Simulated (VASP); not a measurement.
Here is a VASP 6.6.1 calculation.

File POSCAR:

```
ZnS
1.0
    3.8109987816      0.0000000000      0.0000000000
   -1.9054993908      3.3004217586      0.0000000000
    0.0000000000      0.0000000000      6.2340000000
Zn S
2 2
Direct
    0.2016330072      0.5702553366      0.0360923965
    0.6666666667      0.3333333333      0.5000000000
    0.3333333333      0.6666666667      0.3850000000
    0.6666666667      0.3333333333      0.8850000000
```

The input INCAR.step1:

```
SYSTEM = ZnS
PREC = Accurate
ENCUT = 520
ISMEAR = 0
SIGMA = 0.05
LREAL = .FALSE.
LASPH = .TRUE.
NELM = 60
NBANDS = 26
GGA = PE
ALGO = Normal
EDIFF = 1E-4
LWAVE = .TRUE.
LCHARG = .FALSE.
```

Contents of INCAR.step2:

```
SYSTEM = ZnS
PREC = Accurate
ENCUT = 520
EDIFF = 1E-7
ISMEAR = 0
SIGMA = 0.05
LREAL = .FALSE.
LASPH = .TRUE.
NELM = 60
ALGO = Normal
ISIF = 2
LWAVE = .FALSE.
LCHARG = .FALSE.
METAGGA = R2SCAN
LMIXTAU = .TRUE.
NBANDS = 26
ISTART = 1
```

File KPOINTS:

```
regular mesh
0
G
  6 6 4
  0 0 0
```

Potentials or basis: VASP PAW PBE potentials, release 64 (Zn, S).

Launch:

```bash
$ cat potpaw_PBE.64/Zn/POTCAR potpaw_PBE.64/S/POTCAR > POTCAR
$ cp INCAR.step1 INCAR
$ mpirun -np 1 vasp_std > vasp.out
$ cp INCAR.step2 INCAR
$ mpirun -np 1 vasp_std > vasp.out
```

Q: Estimate the pressure.

A: 4.3 GPa.

Q: What does it give for the largest force?

A: 4.026 eV/Å.

Q: Predict the band gap on the k mesh.

A: 2.35 eV.

Forces on the atoms (eV/Å):
```
Zn   3.233  1.707  0.263
Zn   0.035  0.051  0.783
S    0.049 -0.026  0.442
S   -3.316 -1.732 -1.488
```

Caveat: the cell differs from its parent crystal (atom 1 (Zn) moved by (-0.450, +0.225) A along [1 1 0] and z); the stress differs along the axes, from 2 to 8 GPa; the PAW data sets were made with another functional, which shifts forces and pressure a little.

Timing: the r2SCAN single point behind this (4 atoms in its input) took 8.9 min of wall time on one MPI rank of Intel Xeon 6975P-C (Granite Rapids). The host was shared, so the time is rough.
